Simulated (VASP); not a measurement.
A run of VASP 6.6.1 is set up as follows.

File INCAR:

```
SYSTEM = SnO
PREC = Accurate
ENCUT = 520
EDIFF = 1E-6
ISMEAR = 0
SIGMA = 0.15
LREAL = .False.
LASPH = .True.
NELM = 60
ALGO = Normal
ISIF = 2
LWAVE = .False.
LCHARG = .False.
GGA = PS
NBANDS = 28
```

File KPOINTS:

```
regular mesh
0
Gamma
  12 12 10
  0 0 0
```

Contents of POSCAR:

```
SnO
1.0
    3.8298120653      0.0000000000      0.0000000000
    0.0000000000      3.8298120653      0.0000000000
    0.0000000000      0.0000000000      4.5000291768
Sn O
2 2
Direct
    0.0000000000      0.5000000000      0.2425296443
    0.5000000000      0.0000000000      0.7574703557
    0.0000000000      0.0000000000      0.0000000000
    0.5000000000      0.5000000000      0.0000000000
```

Potentials or basis: VASP PAW PBE potentials, release 64 (Sn_d, O).

Run with:

```console
$ cat potpaw_PBE.64/Sn_d/POTCAR potpaw_PBE.64/O/POTCAR > POTCAR
$ mpirun -np 1 vasp_std > vasp.out
```

Question: What does it give for the band gap on the k mesh?

Answer: 0.08 eV (least direct gap 1.64 eV).

Question: What does it give for the pressure?

Answer: 3.6 GPa.

Forces on the atoms (eV/Å):
```
Sn   0.000  0.000  0.853
Sn   0.000  0.000 -0.853
O    0.000  0.000  0.000
O    0.000  0.000  0.000
```

Caveat: the cell stands under pressure; the smearing spreads over this small gap; semilocal functionals underestimate gaps, and a narrow one can read as zero; the PAW data sets were made with another functional, which shifts forces and pressure a little; spin-orbit coupling is left out, which moves the levels of the heavy elements. A k mesh can miss the band edges.

Timing: the PBEsol single point behind this (4 atoms in its input) took 2.4 min (wall time) on one MPI rank of Intel Xeon 6975P-C (Granite Rapids). The host was shared with other jobs.
